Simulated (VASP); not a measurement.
# YPd3 (P1) in VASP: notebook, part 2 of 2

VASP 6.6.1. The steps go on from the part before.

**3. Single point, LDA**

This run uses another cell than the first one, of 16.83 Å³/atom, 1.005 times its volume.

INCAR

```
PREC = Accurate ; ENCUT = 520
EDIFF = 1E-6 ; ISMEAR = -1
SIGMA = 0.02 ; LREAL = F
LASPH = T ; NELM = 100
ALGO = Normal ; ISIF = 2
LWAVE = F ; LCHARG = F
NBANDS = 28
```

KPOINTS

```
Automatic mesh
0
Gamma
  4 4 4
```

POSCAR

```
YPd3
1.0
    4.0680000000      0.0000000000      0.0000000000
    0.0000000000      4.0680000000      0.0000000000
    0.0000000000      0.0000000000      4.0680000000
Y Pd
1 3
Direct
    0.9930500000      0.9899600000      0.9744700000
    0.9975000000      0.4609800000      0.4918200000
    0.5183600000      0.9635500000      0.5227500000
    0.4963100000      0.5300600000      0.0007300000
```

Potentials or basis: VASP PAW LDA potentials, release 64 (Y_sv, Pd).

Launch:

```bash
$ cat potpaw_LDA.64/Y_sv/POTCAR potpaw_LDA.64/Pd/POTCAR > POTCAR
$ mpirun -np 1 vasp_std > vasp.out
```

It took 93 s on 1 thread of AMD EPYC 7R13, shared host; peak memory 0.17 GiB.

It converged, with:

```
Free energy   : -29.6805 eV
Pressure      : -2.3 GPa
Largest force : 1.476 eV/Å
```

Forces in eV/Å, atoms in the order of the input:
```
Y    0.446  0.185  0.918
Pd   0.200  0.561 -0.113
Pd  -0.621  0.694 -1.127
Pd  -0.025 -1.440  0.322
```

Stress tensor (GPa, compression positive):
```
-3.24  0.45  0.60
 0.45 -2.28 -1.97
 0.60 -1.97 -1.37
```

Levels at points of the mesh, in eV from the Fermi level:
| k point | band 19 | band 20 | band 21 | band 22 | band 23 | band 24 |
| --- | --- | --- | --- | --- | --- | --- |
| (0.00, 0.00, 0.00) | -0.46 | -0.42 | 2.62 | 3.23 | 3.27 | 3.42 |
| (0.50, 0.00, 0.00) | -1.74 | -1.21 | -0.52 | 2.00 | 2.11 | 2.56 |
| (0.00, 0.50, 0.00) | -1.58 | -1.18 | -0.48 | 1.83 | 1.92 | 2.49 |
| (0.00, 0.00, 0.50) | -1.57 | -1.25 | -0.45 | 1.84 | 1.98 | 2.51 |
| (0.50, 0.50, 0.00) | -1.97 | -1.50 | -1.04 | 1.61 | 1.67 | 2.77 |
| (0.00, 0.50, 0.50) | -2.01 | -1.58 | -1.01 | 1.54 | 1.62 | 2.79 |
| (0.50, 0.00, 0.50) | -2.13 | -1.54 | -0.99 | 1.58 | 1.61 | 2.79 |
| (0.50, 0.50, 0.50) | -0.77 | 0.41 | 1.46 | 1.50 | 1.59 | 2.30 |

Caveat: the k points lie up to 0.39 Å⁻¹ apart; forces of over 1 eV/Å act on the atoms, so gaps and moduli don't describe the material at rest.

**4. Single point, LDA**

This run uses another cell than the first one, of 16.83 Å³/atom, 1.005 times its volume.

INCAR

```
PREC     = Accurate       # precision mode
ENCUT    = 520            # plane-wave cutoff, eV
EDIFF    = 1E-6           # SCF threshold, eV
ISMEAR   = -1             # smearing method
SIGMA    = 0.02           # smearing width, eV
LREAL    = False          # projectors in reciprocal space
LASPH    = True           # aspherical terms in the spheres
NELM     = 100            # most SCF steps
ALGO     = Normal         # electronic algorithm
ISIF     = 2              # what is computed and relaxed
LWAVE    = False          # write WAVECAR
LCHARG   = False          # write CHGCAR
NBANDS   = 28             # bands
```

KPOINTS

```
regular mesh
0
Gamma
  4 4 4
```

Edit POSCAR of step 3 so:

```diff
@@ -10,3 +10,3 @@
     0.9975000000      0.4609800000      0.4918200000
-    0.5183600000      0.9635500000      0.5227500000
+    0.5183600000      0.9645332842      0.5227500000
     0.4963100000      0.5300600000      0.0007300000
```

Launch:

```bash
$ cat potpaw_LDA.64/Y_sv/POTCAR potpaw_LDA.64/Pd/POTCAR > POTCAR
$ mpirun -np 1 vasp_std > vasp.out
```

Wall time 99 s (1 thread of AMD EPYC 7R13, shared host); peak memory 0.17 GiB.

It converged, with:

```yaml
Free_energy: -29.6832 eV
Pressure: -2.3 GPa
Largest_force: 1.462 eV/Å
```

Forces in eV/Å, atoms in the order of the input:
```
Y    0.446  0.184  0.919
Pd   0.201  0.571 -0.114
Pd  -0.622  0.672 -1.123
Pd  -0.025 -1.427  0.318
```

Stress tensor (GPa, compression positive):
```
-3.24  0.47  0.60
 0.47 -2.32 -1.95
 0.60 -1.95 -1.44
```

Levels at points of the mesh, in eV from the Fermi level:
```tsv
k point	band 18	band 19	band 20	band 21	band 22	band 23	band 24	band 25
(0.00, 0.00, 0.00)	-0.57	-0.45	-0.42	2.62	3.23	3.27	3.42	3.97
(0.50, 0.00, 0.00)	-1.98	-1.74	-1.21	-0.52	1.99	2.11	2.56	4.12
(0.00, 0.50, 0.00)	-1.99	-1.59	-1.18	-0.48	1.83	1.93	2.49	4.15
(0.00, 0.00, 0.50)	-1.82	-1.58	-1.25	-0.45	1.84	1.98	2.51	4.14
(0.50, 0.50, 0.00)	-2.11	-1.98	-1.50	-1.04	1.61	1.67	2.77	2.80
(0.00, 0.50, 0.50)	-2.12	-2.01	-1.58	-1.01	1.54	1.63	2.79	2.81
(0.50, 0.00, 0.50)	-2.19	-2.13	-1.54	-0.99	1.58	1.61	2.79	2.84
(0.50, 0.50, 0.50)	-0.82	-0.77	0.41	1.46	1.50	1.59	2.30	2.39
```

Caveat: the k points lie up to 0.39 Å⁻¹ apart; forces of over 1 eV/Å act on the atoms, so gaps and moduli don't describe the material at rest.

**5. Single point, LDA**

This run uses another cell than the first one, of 16.83 Å³/atom, 1.005 times its volume.

INCAR

```
PREC = Accurate
ENCUT = 520
EDIFF = 1E-6
ISMEAR = -1
SIGMA = 0.02
LREAL = F
LASPH = T
NELM = 60
ALGO = Normal
ISIF = 2
LWAVE = F
LCHARG = F
NBANDS = 28
```

KPOINTS is that of step 4.

Edit POSCAR of step 4 so:

```diff
@@ -10,3 +10,3 @@
     0.9975000000      0.4609800000      0.4918200000
-    0.5183600000      0.9645332842      0.5227500000
+    0.5183600000      0.9625667158      0.5227500000
     0.4963100000      0.5300600000      0.0007300000
```

Potentials or basis: VASP PAW LDA potentials, release 64 (Y_sv, Pd).

Launch:

```bash
$ cat potpaw_LDA.64/Y_sv/POTCAR potpaw_LDA.64/Pd/POTCAR > POTCAR
$ mpirun -np 1 vasp_std > vasp.out
```

OUTCAR:

```text
PREC = Accurate
   ENCUT = 520
   EDIFF = 1E-6
   ISMEAR = -1
   LREAL = F
   LASPH = T
   NELM = 60
   ISIF = 2

 ion  position               nearest neighbor table
   1  0.993  0.990  0.974-   3 2.67   2 2.74   4 2.76   4 2.78   3 2.82   2 2.85   2 2.91   3 2.95
                             4 2.99   4 3.01   2 3.01   3 3.09
   2  0.998  0.461  0.492-   1 2.74   3 2.82   3 2.82   1 2.85   4 2.86   4 2.87   4 2.91   1 2.91
                             4 2.92   3 2.94   3 2.94   1 3.01
   3  0.518  0.963  0.523-   4 2.62   1 2.67   4 2.76   2 2.82   1 2.82   2 2.82   2 2.94   2 2.94
                             1 2.95   4 3.02   1 3.09   4 3.14
[... 947 lines left out ...]
  -------------------------------------------------------------------------------------
  Total       -1.3641790     -0.9400818     -0.5468581      0.1835373     -0.8352992      0.2494750
  in kB      -32.4667730    -22.3734729    -13.0149478      4.3680945    -19.8796986      5.9373784
  external PRESSURE =     -22.6183979 kB  Pullay stress =       0.0000000 kB

 VOLUME and BASIS-vectors are now :
 -----------------------------------------------------------------------------
  energy-cutoff  :      520.00
  volume of cell :       67.32
      direct lattice vectors                 reciprocal lattice vectors
     4.068000000  0.000000000  0.000000000     0.245821042  0.000000000  0.000000000
     0.000000000  4.068000000  0.000000000     0.000000000  0.245821042  0.000000000
     0.000000000  0.000000000  4.068000000     0.000000000  0.000000000  0.245821042

 POSITION                                       TOTAL-FORCE (eV/Angst)
 -----------------------------------------------------------------------------------
      4.03973      4.02716      3.96414         0.445779      0.186361      0.917722
      4.05783      1.87527      2.00072         0.200080      0.550475     -0.113155
      2.10869      3.91572      2.12655        -0.620260      0.716120     -1.131770
      2.01899      2.15628      0.00297        -0.025599     -1.452956      0.327203
 -----------------------------------------------------------------------------------
    total drift:                                0.000089      0.000323     -0.000149

  FREE ENERGIE OF THE ION-ELECTRON SYSTEM (eV)
  ---------------------------------------------------
  free  energy   TOTEN  =       -29.6776339441 eV

  energy  without entropy=      -29.6747350009  energy(sigma->0) =      -29.67618447
```

Wall time 1.7 min (1 thread of AMD EPYC 7R13, shared host); peak memory 0.17 GiB.

Results:

| Quantity | Value |
| --- | --- |
| Free energy | -29.6776 eV |
| Pressure | -2.3 GPa |
| Largest force | 1.490 eV/Å |

Forces in eV/Å, atoms in the order of the input:
```
Y    0.446  0.186  0.918
Pd   0.200  0.550 -0.113
Pd  -0.620  0.716 -1.132
Pd  -0.026 -1.453  0.327
```

Caveat: the k points lie up to 0.39 Å⁻¹ apart; forces of over 1 eV/Å act on the atoms, so gaps and moduli don't describe the material at rest.

**6. Single point, LDA**

This run uses another cell than the first one, of 16.83 Å³/atom, 1.005 times its volume.

INCAR

```
SYSTEM = YPd3
PREC = Accurate ; ENCUT = 520
EDIFF = 1E-6 ; ISMEAR = -1
SIGMA = 0.02 ; LREAL = .False.
LASPH = .True. ; NELM = 100
ALGO = Normal ; ISIF = 2
LWAVE = .False. ; LCHARG = .False.
GGA = CA ; NBANDS = 28
```

KPOINTS

```
Automatic mesh
0
Gamma
  4 4 4
  0 0 0
```

Edit POSCAR of step 5 so:

```diff
@@ -10,3 +10,3 @@
     0.9975000000      0.4609800000      0.4918200000
-    0.5183600000      0.9625667158      0.5227500000
+    0.5183600000      0.9674831367      0.5227500000
     0.4963100000      0.5300600000      0.0007300000
```

Potentials or basis: VASP PAW LDA potentials, release 64 (Y_sv, Pd).

Launch:

```bash
$ cat potpaw_LDA.64/Y_sv/POTCAR potpaw_LDA.64/Pd/POTCAR > POTCAR
$ mpirun -np 1 vasp_std > vasp.out
```

Wall time 1.7 min (1 thread of AMD EPYC 7R13, shared host); peak memory 0.17 GiB.

The run converged. Its results:

```
Free energy   : -29.6909 eV
Pressure      : -2.4 GPa
Largest force : 1.422 eV/Å
```

Forces in eV/Å, atoms in the order of the input:
```
Y    0.446  0.180  0.920
Pd   0.202  0.603 -0.114
Pd  -0.624  0.607 -1.109
Pd  -0.023 -1.389  0.304
```

Stress tensor (GPa, compression positive):
```
-3.22  0.51  0.60
 0.51 -2.42 -1.91
 0.60 -1.91 -1.63
```

Levels at points of the mesh, in eV from the Fermi level:
| k point | band 19 | band 20 | band 21 | band 22 | band 23 | band 24 |
| --- | --- | --- | --- | --- | --- | --- |
| (0.00, 0.00, 0.00) | -0.45 | -0.42 | 2.62 | 3.23 | 3.28 | 3.40 |
| (0.50, 0.00, 0.00) | -1.75 | -1.21 | -0.51 | 1.99 | 2.10 | 2.56 |
| (0.00, 0.50, 0.00) | -1.60 | -1.18 | -0.48 | 1.84 | 1.93 | 2.49 |
| (0.00, 0.00, 0.50) | -1.59 | -1.24 | -0.45 | 1.84 | 1.97 | 2.51 |
| (0.50, 0.50, 0.00) | -2.00 | -1.50 | -1.03 | 1.60 | 1.67 | 2.77 |
| (0.00, 0.50, 0.50) | -2.02 | -1.57 | -1.01 | 1.54 | 1.63 | 2.79 |
| (0.50, 0.00, 0.50) | -2.14 | -1.56 | -0.99 | 1.58 | 1.61 | 2.80 |
| (0.50, 0.50, 0.50) | -0.77 | 0.41 | 1.46 | 1.50 | 1.59 | 2.31 |

Caveat: the k points lie up to 0.39 Å⁻¹ apart; forces of over 1 eV/Å act on the atoms, so gaps and moduli don't describe the material at rest.
